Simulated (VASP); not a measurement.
# HgTe (I-4m2) in VASP: single point with PBEsol

Aim: the single point of HgTe with PBEsol.

All numbers are computed with VASP 6.6.1; they aren't measurements. Logs are shortened: lines on timing, memory, paths and dates and some standing lists are left out, and cuts for length are marked.

### 1 The cell of the first run

It takes space group I-4m2 (No. 119, tetragonal). The conventional cell has a = 6.091 Å, b = 6.091 Å, c = 3.119 Å, α = 90.00°, β = 90.00°, γ = 90.00°. Hg (site symmetry -4m2) has 2 Hg at 3.12 Å and 8 Te at 3.14 to 3.84 Å within 4.1 Å. Te (site symmetry -4m2) has 2 Te at 3.12 Å and 8 Hg at 3.14 to 3.84 Å within 4.1 Å.

### 2 Single point, PBEsol

The input, INCAR:

```
PREC = Accurate
ENCUT = 500
EDIFF = 1E-6
ISMEAR = -1
SIGMA = 0.05
LREAL = F
LASPH = T
NELM = 120
ALGO = Normal
ISIF = 2
LWAVE = F
LCHARG = T
GGA = PS
LELF = T
LVHAR = T
NBANDS = 16
GGA_COMPAT = F
```

The input, KPOINTS:

```
regular mesh
0
Gamma
  8 8 8
```

The input, POSCAR:

```
HgTe
1.0
   -3.0456000000      3.0456000000      1.5594100000
    3.0456000000     -3.0456000000      1.5594100000
    3.0456000000      3.0456000000     -1.5594100000
Hg Te
1 1
Direct
    0.2500000000      0.7500000000      0.5000000000
    0.0000000000      0.0000000000      0.0000000000
```

Potentials or basis: VASP PAW PBE potentials, release 64 (Hg, Te).

Started as:

```sh
$ cat potpaw_PBE.64/Hg/POTCAR potpaw_PBE.64/Te/POTCAR > POTCAR
$ mpirun -np 1 vasp_std > vasp.out
```

OUTCAR:

```text
PREC = Accurate
   ENCUT = 500
   EDIFF = 1E-6
   ISMEAR = -1
   LREAL = F
   LASPH = T
   NELM = 120
   ISIF = 2
   GGA = PS

 ion  position               nearest neighbor table
   1  0.250  0.750  0.500-   2 3.14   2 3.14   2 3.14   2 3.14
   2  0.000  0.000  0.000-   1 3.14   1 3.14   1 3.14   1 3.14

  LATTYP: Found a body centered tetragonal cell.
 ALAT       =     6.0912000000
 C/A-ratio  =     0.5120206199

  Lattice vectors:

 A1 = (  -3.0456000000,   3.0456000000,   1.5594100000)
 A2 = (   3.0456000000,  -3.0456000000,   1.5594100000)
 A3 = (   3.0456000000,   3.0456000000,  -1.5594100000)

Analysis of symmetry for initial positions (statically):
=====================================================================
 Subroutine PRICEL returns:
 Original cell was already a primitive cell.

 Routine SETGRP: Setting up the symmetry group for a
 body centered tetragonal supercell.

 Subroutine GETGRP returns: Found  8 space group operations
 (whereof  8 operations were pure point group operations)
 out of a pool of 16 trial point group operations.

The static configuration has the point symmetry D_2d.

Analysis of symmetry for dynamics (positions and initial velocities):
=====================================================================
 Subroutine PRICEL returns:
 Original cell was already a primitive cell.

 Routine SETGRP: Setting up the symmetry group for a
 body centered tetragonal supercell.

 Subroutine GETGRP returns: Found  8 space group operations
 (whereof  8 operations were pure point group operations)
 out of a pool of 16 trial point group operations.

The dynamic configuration has the point symmetry D_2d.

 Subroutine INISYM returns: Found  8 space group operations
 (whereof  8 operations are pure point group operations),
 and found     1 'primitive' translations

----------------------------------------------------------------------------------------

                                     Primitive cell

  volume of cell :      57.8583

  direct lattice vectors                    reciprocal lattice vectors
    -3.045600000  3.045600000  1.559410000     0.000000000  0.164171263  0.320634086
     3.045600000 -3.045600000  1.559410000     0.164171263  0.000000000  0.320634086
     3.045600000  3.045600000 -1.559410000     0.164171263  0.164171263  0.000000000

  length of vectors
     4.580733377  4.580733377  4.580733377     0.360219962  0.360219962  0.232173227

  position of ions in fractional coordinates (direct lattice)
     0.250000000  0.750000000  0.500000000
     0.000000000  0.000000000  0.000000000

  ion indices of the primitive-cell ions
   primitive index   ion index
                 1           1
                 2           2

----------------------------------------------------------------------------------------

 KPOINTS: regular mesh

Automatic generation of k-mesh.
 Grid dimensions read from file:
 generate k-points for:    8    8    8

 Generating k-lattice:

  Cartesian coordinates                     Fractional coordinates (reciprocal lattice)
     0.000000000  0.020521408  0.040079261     0.125000000  0.000000000 -0.000000000
     0.020521408  0.000000000  0.040079261     0.000000000  0.125000000 -0.000000000
     0.020521408  0.020521408  0.000000000     0.000000000  0.000000000  0.125000000

  Length of vectors
     0.045027495  0.045027495  0.029021653

  Shift w.r.t. Gamma in fractional coordinates (k-lattice)
     0.000000000  0.000000000  0.000000000

 Subroutine IBZKPT returns following result:
 ===========================================

 Found     59 irreducible k-points:

 Following reciprocal coordinates:
            Coordinates               Weight
  0.000000  0.000000  0.000000      1.000000
  0.125000  0.000000  0.000000      8.000000
  0.250000  0.000000  0.000000      8.000000
  0.375000 -0.000000  0.000000      8.000000
  0.500000  0.000000  0.000000      4.000000
  0.125000  0.125000  0.000000      8.000000
[... 16 lines left out ...]
  0.250000  0.125000  0.125000     16.000000
  0.375000  0.125000  0.125000      8.000000
 [... further k-points ...]
   k-points           NKPTS =     59   k-points in BZ     NKDIM =     59   number of bands    NBANDS=     16
   number of dos      NEDOS =    301   number of ions     NIONS =      2
   total plane-waves  NPLWV =  46656
   dimension x,y,z NGX =    36 NGY =   36 NGZ =   36
   dimension x,y,z NGXF=    72 NGYF=   72 NGZF=   72
   ions per type =               1   1
   NGX,Y,Z   is equivalent  to a cutoff of  13.07, 13.07, 13.07 a.u.
   NGXF,Y,Z  is equivalent  to a cutoff of  26.13, 26.13, 26.13 a.u.
 SYSTEM =  unknown system
   PREC   = accura    normal or accurate (medium, high low for compatibility)
   ISTART =      0    job   : 0-new  1-cont  2-samecut
   ICHARG =      2    charge: 1-file 2-atom 10-const
   ISPIN  =      1    spin polarized calculation?
   LNONCOLLINEAR =      F non collinear calculations
   LSORBIT =      F    spin-orbit coupling
   LASPH  =      T    aspherical Exc in radial PAW
   ENCUT  =  500.0 eV  36.75 Ry    6.06 a.u.   8.35  8.35  8.35*2*pi/ulx,y,z
   NELM   =    120;   NELMIN=  2; NELMDL= -5     # of ELM steps
   EDIFF  = 0.1E-05   stopping-criterion for ELM
   LREAL  =      F    real-space projection
   EDIFFG = 0.1E-04   stopping-criterion for IOM
   NSW    =      0    number of steps for IOM
   IBRION =     -1    ionic relax: 0-MD 1-quasi-New 2-CG
   NFREE  =      0    steps in history (QN), initial steepest desc. (CG)
   ISIF   =      2    stress and relaxation
   ISYM   =      2    0-nonsym 1-usesym 2-fastsym
   POTIM  = 0.5000    time-step for ionic-motion
   TEBEG  =    0.0;   TEEND  =   0.0 temperature during run
   PSTRESS=    0.0 pullay stress
   NELECT =      18.0000    total number of electrons
   NUPDOWN=      -1.0000    fix difference up-down
   EMIN   =  10.00;   EMAX   =-10.00  energy-range for DOS
   EFERMI =   0.00;   METHOD = LEGACY
   ISMEAR =    -1;   SIGMA  =   0.05  broadening in eV -4-tet -1-fermi 0-gaus
   EFERMI_NEDOS =   21; number of points for ismear=-14 and -15
   IALGO  =     38    algorithm
   IMIX   =      4    mixing-type and parameters
     AMIX     =   0.40;   BMIX     =  1.00
     AMIX_MAG =   1.60;   BMIX_MAG =  1.00
  volume/ion in A,a.u.               =      28.93       195.22
  Fermi-wavevector in a.u.,A,eV,Ry     =   1.109286  2.096247 16.742188  1.230516
  Thomas-Fermi vector in A             =   2.245824
   LORBIT       =      0    0 simple, 1 ext, 2 COOP (PROOUT), +10 PAW based schemes
   GGA     = PS    functional components
   LHFCALC =     F    Hartree Fock is set to
   AEXX    =    0.0000 exact exchange contribution
   IVDW    =     0    specifies the selected vdW correction
   LEPSILON=     F    determine dielectric tensor
   LRPA    =     F    only Hartree local field effects (RPA)
 non-spin polarized calculation
  energy-cutoff  :      500.00
  volume of cell :       57.86
 maximum number of plane-waves:      1501
 NGX is ok and might be reduce to    36

 number of electron      18.0000002 magnetization

 Free energy of the ion-electron system (eV)
  ---------------------------------------------------
  ext. energy  EPLUGINS =         0.00000000
  ---------------------------------------------------
  free energy    TOTEN  =        -4.12827300 eV

  energy without entropy =       -4.12337748  energy(sigma->0) =       -4.12582524

 E-fermi :   4.2974     XC(G=0):  -9.9932

 val. band max:        4.2967875768   @ k =  -0.2500   0.5000   0.1250
 cond. band min:       4.3156909370   @ k =   0.2500   0.0000   0.0000
 fundamental gap:      0.0189033602
 Fermi energy:         4.2974100391

 k-point     1 :       0.0000    0.0000    0.0000
  band No.  band energies     occupation
      1      -8.2207      2.00000
      2      -3.0965      2.00000
      3      -2.3959      2.00000
      4      -2.3170      2.00000
      5      -1.8789      2.00000
      6      -1.8789      2.00000
[... 8 lines left out ...]
     15      14.3477      0.00000
     16      15.3062      0.00000

 k-point     2 :       0.1250    0.0000    0.0000
  band No.  band energies     occupation
      1      -7.9737      2.00000
      2      -2.8660      2.00000
      3      -2.3643      2.00000
      4      -2.3364      2.00000
      5      -2.0051      2.00000
      6      -2.0007      2.00000
[... 8 lines left out ...]
     15      14.2632      0.00000
     16      14.3534      0.00000

 k-point     3 :       0.2500    0.0000    0.0000
  band No.  band energies     occupation
      1      -7.2762      2.00000
      2      -2.4045      2.00000
      3      -2.3578      2.00000
      4      -2.2883      2.00000
      5      -2.2316      2.00000
      6      -2.2082      2.00000
[... 8 lines left out ...]
     15      12.9017      0.00000
     16      13.8575      0.00000

 k-point     4 :       0.3750   -0.0000    0.0000
  band No.  band energies     occupation
      1      -6.3233      2.00000
      2      -2.5796      2.00000
      3      -2.4909      2.00000
      4      -2.3333      2.00000
      5      -2.1478      2.00000
      6      -1.8598      2.00000
[... 8 lines left out ...]
     15      12.1150      0.00000
     16      15.3412      0.00000
[... 324 lines left out ...]
 k-point    22 :       0.1250    0.1250    0.1250
  band No.  band energies     occupation
      1      -7.1785      2.00000
      2      -2.4513      2.00000
      3      -2.3735      2.00000
      4      -2.2908      2.00000
      5      -2.2525      2.00000
      6      -2.1591      2.00000
[... 8 lines left out ...]
     15      12.6720      0.00000
     16      13.4834      0.00000

 k-point    23 :       0.2500    0.1250    0.1250
  band No.  band energies     occupation
      1      -6.2604      2.00000
      2      -2.5958      2.00000
      3      -2.4633      2.00000
      4      -2.3275      2.00000
      5      -2.1557      2.00000
      6      -1.9072      2.00000
[... 8 lines left out ...]
     15      12.3964      0.00000
     16      13.8611      0.00000

 k-point    24 :       0.3750    0.1250    0.1250
  band No.  band energies     occupation
      1      -5.7290      2.00000
      2      -2.7182      2.00000
      3      -2.4896      2.00000
      4      -2.2714      2.00000
      5      -2.1282      2.00000
      6      -1.8848      2.00000
[... 8 lines left out ...]
     15      12.8436      0.00000
     16      13.7775      0.00000

 [... further k-points ...]

------------------------ aborting loop because EDIFF is reached ----------------------------------------

  FORCE on cell =-STRESS in cart. coord.  units (eV):
  Direction    XX          YY          ZZ          XY          YZ          ZX
  --------------------------------------------------------------------------------------
  -------------------------------------------------------------------------------------
  Total       -1.4203822     -1.4203822     -1.0605339      0.0000000     -0.0000000      0.0000000
  in kB      -39.3323386    -39.3323386    -29.3676427      0.0000000     -0.0000000      0.0000000
  external PRESSURE =     -36.0107733 kB  Pullay stress =       0.0000000 kB

 VOLUME and BASIS-vectors are now :
 -----------------------------------------------------------------------------
  energy-cutoff  :      500.00
  volume of cell :       57.86
      direct lattice vectors                 reciprocal lattice vectors
    -3.045600000  3.045600000  1.559410000     0.000000000  0.164171263  0.320634086
     3.045600000 -3.045600000  1.559410000     0.164171263  0.000000000  0.320634086
     3.045600000  3.045600000 -1.559410000     0.164171263  0.164171263  0.000000000

 POSITION                                       TOTAL-FORCE (eV/Angst)
 -----------------------------------------------------------------------------------
      3.04560      0.00000      0.77970        -0.000000      0.000000     -0.000000
      0.00000      0.00000      0.00000         0.000000     -0.000000      0.000000
 -----------------------------------------------------------------------------------
    total drift:                                0.000000     -0.000000      0.000000

  FREE ENERGIE OF THE ION-ELECTRON SYSTEM (eV)
  ---------------------------------------------------
  free  energy   TOTEN  =        -4.1282730014 eV

  energy  without entropy=       -4.1233774818  energy(sigma->0) =       -4.12582524
```

Run time: 53 s. Hardware: 1 thread of Intel Xeon 8481C, shared host; peak memory 0.23 GiB.

What came out:

```
Free energy            : -4.1283 eV
Pressure               : -3.6 GPa
Band gap on the k mesh : zero (bands 9 and 10 overlap by 2.97 eV)
```

Stress tensor (GPa, compression positive):
```
-3.93  0.00  0.00
 0.00 -3.93  0.00
 0.00  0.00 -2.94
```

Caveat: the cell stands under tension; the PAW data sets were made with another functional, which shifts forces and pressure a little; spin-orbit coupling is left out, which moves the levels of the heavy elements.
